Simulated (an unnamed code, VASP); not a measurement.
One calculation of PbS, two programs

File POSCAR:

```
PbS
1.0
    0.1614571789      3.0292005481      3.0292005481
    3.0292005481      0.1614571789      3.0292005481
    3.0292005481      3.0292005481      0.1614571789
Pb S
1 1
Direct
    0.0000000000      0.0000000000      0.0000000000
    0.5000000000      0.5000000000      0.5000000000
```

INCAR.step1

```
SYSTEM = PbS
ALGO = Normal
EDIFF = 1E-4
ENCUT = 520
GGA = PE
GGA_COMPAT = .False.
ISMEAR = -1
LASPH = .True.
LCHARG = .False.
LREAL = .False.
LSORBIT = .True.
LWAVE = .True.
MAGMOM = 0 0 0 0 0 0
NBANDS = 32
NELM = 150
PREC = Accurate
SIGMA = 0.02
```

INCAR.step2

```
SYSTEM = PbS
ALGO = Normal
EDIFF = 1E-7
ENCUT = 520
GGA_COMPAT = .False.
ISIF = 2
ISMEAR = -1
ISTART = 1
LASPH = .True.
LCHARG = .False.
LMIXTAU = .True.
LORBIT = 11
LORBMOM = .True.
LREAL = .False.
LSORBIT = .True.
LWAVE = .False.
MAGMOM = 0 0 0 0 0 0
METAGGA = R2SCAN
NBANDS = 32
NELM = 150
PREC = Accurate
SIGMA = 0.02
```

File KPOINTS:

```
k-points
0
Gamma
  8 8 8
  0 0 0
```

Input for the unnamed code:

```yaml
crystal:
  lattice:
    - [0.1614571789, 3.0292005481, 3.0292005481]
    - [3.0292005481, 0.1614571789, 3.0292005481]
    - [3.0292005481, 3.0292005481, 0.1614571789]
  atoms:
    - { symbol: Pb, position: [0.0, 0.0, 0.0] }
    - { symbol: S, position: [0.5, 0.5, 0.5] }
kpoints:
  mp_grid: { grid: [8, 8, 8] }
  band_path:
    path:
      - [0.0, 0.0, 0.0]
      - [0.5, 0.0, 0.5]
      - [0.625, 0.25, 0.625]
      - [0.375, 0.375, 0.75]
      - [0.5, 0.5, 0.5]
      - [0.5, 0.25, 0.75]
      - [0.0, 0.0, 0.5]
    npoints: 1
hamiltonian:
  xc: r2scan
scf:
  occupations: { method: fermi_dirac, width: 0.02 }
  n_extra_bands: 8
magnetization:
  noncollinear: true
  spin_orbit: true
output:
  forces: true
  stress: true
  eigenvalues: true
  write_density: true
  write_potential: true
  elf: true
  volumetric_format: npy
```

Change from the starting cell: epitaxial_111 strain -4.0%.

Alike in both runs: task single point; functional r2SCAN; k mesh 8 × 8 × 8; occupations fermi-dirac, width 0.02 eV; non-collinear spin, spin-orbit coupling.

|  | VASP | unnamed code |
| --- | --- | --- |
| version | VASP 6.6.1 | unnamed code |
| potentials or method | VASP PAW PBE potentials, release 64 (Pb_d, S) | plane waves, PAW |
| plane-wave cutoff (eV) | 520 | 500 |
| valence electrons in the cell | 20 | 20 |

VASP gave:

```
pressure (GPa)                                                : 2.1
traceless stress, the component that is largest in VASP (GPa) : -1.16
```

**Question.** What did the unnamed code give for the same quantities?

**Answer.** Pressure (GPa): 1.9; traceless stress, the component that is largest in VASP (GPa): -1.13.

VASP's potentials were made for PBE, not for r2SCAN. The functional is the same, so the differences come from potentials, cutoffs and numerics.

Cost of the runs:

- unnamed code: 29 s of wall time on 1 NVIDIA H100 GPU, with 2 threads of an AMD EPYC 7R13 (Zen 3).

Each time is that of a single run on a shared host, so it is rough. A time includes anything else that the run computed. The unnamed code was a development build. These times show the scale of the cost.
